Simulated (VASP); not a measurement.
A run of VASP 6.6.1 is set up as follows.

POSCAR

```
H
1.0
   10.0000000000      0.0000000000      0.0000000000
    0.0000000000     10.0000000000      0.0000000000
    0.0000000000      0.0000000000     10.0000000000
H
2
Direct
    0.5000000000      0.5000000000      0.4630000000
    0.5000000000      0.5000000000      0.5370000000
```

The input INCAR.step1:

```
SYSTEM = H
  PREC = Accurate
  ENCUT = 400
  EDIFF = 1E-5
  ISMEAR = 0
  SIGMA = 0.02
  LREAL = .FALSE.
  LASPH = .TRUE.
  NELM = 120
  ALGO = Normal
  ISIF = 2
  LWAVE = .TRUE.
  LCHARG = .FALSE.
  GGA = PE
  NBANDS = 8
  GGA_COMPAT = .FALSE.
  NELMDL = -8
```

Contents of INCAR.step2:

```
SYSTEM = H
  PREC = Accurate
  ENCUT = 400
  EDIFF = 1E-6
  ISMEAR = 0
  SIGMA = 0.02
  LREAL = .FALSE.
  LASPH = .TRUE.
  NELM = 120
  ALGO = Normal
  ISIF = 2
  LWAVE = .FALSE.
  LCHARG = .FALSE.
  GGA = PE
  LHFCALC = .TRUE.
  HFSCREEN = 0.2079
  PRECFOCK = Normal
  ISTART = 1
  NBANDS = 8
  GGA_COMPAT = .FALSE.
```

The input KPOINTS:

```
regular mesh
0
G
  1 1 1
  0 0 0
```

Potentials or basis: VASP PAW PBE potentials, release 64 (H).

Launch:

```sh
$ cat potpaw_PBE.64/H/POTCAR > POTCAR
$ cp INCAR.step1 INCAR
$ mpirun -np 1 vasp_gam > vasp.out
$ cp INCAR.step2 INCAR
$ mpirun -np 1 vasp_gam > vasp.out
```

(1) Estimate the largest force.

(2) What does it give for the gap between the frontier levels?

Results:

(1) 0.184 eV/Å.

(2) 11.33 eV.

Caveat: the PAW data sets were made with another functional, which shifts forces and pressure a little.

Cost: the HSE06 single point behind this (2 atoms in its input) needed 71 s on one MPI rank of AMD EPYC 7R43 (Zen 3). The host was shared with other jobs, which can slow a run.
